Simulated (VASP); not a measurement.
A run of VASP 6.6.1 is set up as follows.

The input INCAR:

```
PREC = Accurate
ENCUT = 520
EDIFF = 1E-6
ISMEAR = -1
SIGMA = 0.05
LREAL = Auto
LASPH = True
NELM = 150
ALGO = Normal
ISIF = 2
LWAVE = False
LCHARG = True
ISPIN = 2
MAGMOM = 0 0 0 0 0 0 0 0 0 0 0 0 0 0 0 0 0 0 1
LORBIT = 11
GGA = PS
LELF = True
LVHAR = True
NBANDS = 56
```

File KPOINTS:

```
Automatic mesh
0
Gamma
  2 2 1
```

Contents of POSCAR:

```
B9HN9
1.0
    7.5300000000      0.0000000000      0.0000000000
   -3.7650000000      6.5211710000      0.0000000000
    0.0000000000      0.0000000000     12.0000000000
B N H
9 9 1
Direct
   -0.0139305506     -0.0058425090      0.1148000000
    0.0127814064      0.3277938886      0.0832666667
   -0.0188451851      0.6583786869      0.0846250000
    0.3357938604      0.0099675350      0.0799666667
    0.3490131793      0.3354765578      0.0760083333
    0.3268023952      0.6609089073      0.0840250000
    0.6787366995      0.0037416593      0.0663083333
    0.6811609362      0.3325476360      0.0622250000
    0.6540186344      0.6718885304      0.0907000000
    0.2303199143      0.1219412894      0.0948000000
    0.2248309433      0.4514679955      0.0751083333
    0.2198270582      0.7764403050      0.0711500000
    0.5436574826      0.1112990290      0.0751000000
    0.5670712587      0.4488304324      0.0606666667
    0.5565721791      0.7869292187      0.0928083333
    0.8907692469      0.1063459308      0.0633583333
    0.8853040732      0.4297847733      0.0802500000
    0.8708177530      0.7565359044      0.1100666667
    0.0121544806      0.0594218431      0.2178500000
```

Potentials or basis: VASP PAW PBE potentials, release 64 (B, N, H).

Launch:

```bash
$ cat potpaw_PBE.64/B/POTCAR potpaw_PBE.64/N/POTCAR potpaw_PBE.64/H/POTCAR > POTCAR
$ mpirun -np 1 vasp_std > vasp.out
```

Predict the net moment.

0.99 μB per cell.

Predict the largest force.

6.581 eV/Å.

Estimate the site moments.

B +0.02, -0.00, +0.00; N +0.15, +0.02, +0.05, +0.03, +0.10, +0.01, +0.07; H +0.17 μB.

Predict the band gap on the k mesh.

0.41 eV, indirect (least direct gap 0.49 eV).

Forces on the atoms (eV/Å):
```
B    2.256  0.437 -0.595
B   -3.318  0.160 -1.954
B    3.959 -0.470  0.066
B   -1.340 -3.459  0.286
B   -1.885  1.309 -0.125
B   -0.489  4.207 -0.812
B   -4.848 -0.528  1.683
B   -4.721 -1.453  1.308
B    3.362 -2.792 -0.683
N   -1.294 -2.059 -0.269
N    3.359 -3.149  0.989
N   -2.269  0.260  1.211
N    6.221  1.266 -1.732
N   -1.222  0.397  0.508
N   -1.367 -0.759 -0.736
N    1.230  0.777  1.005
N    3.089  2.621  0.099
N   -0.701  3.626 -0.399
H   -0.023 -0.391  0.149
```

Caveat: the k points lie up to 0.48 Å⁻¹ apart; the PAW data sets were made with another functional, which shifts forces and pressure a little.

Run time: the PBEsol single point behind this (19 atoms in its input) took 6.3 min on one MPI rank of Intel Xeon 6975P-C (Granite Rapids). The host was shared, so the time is rough.
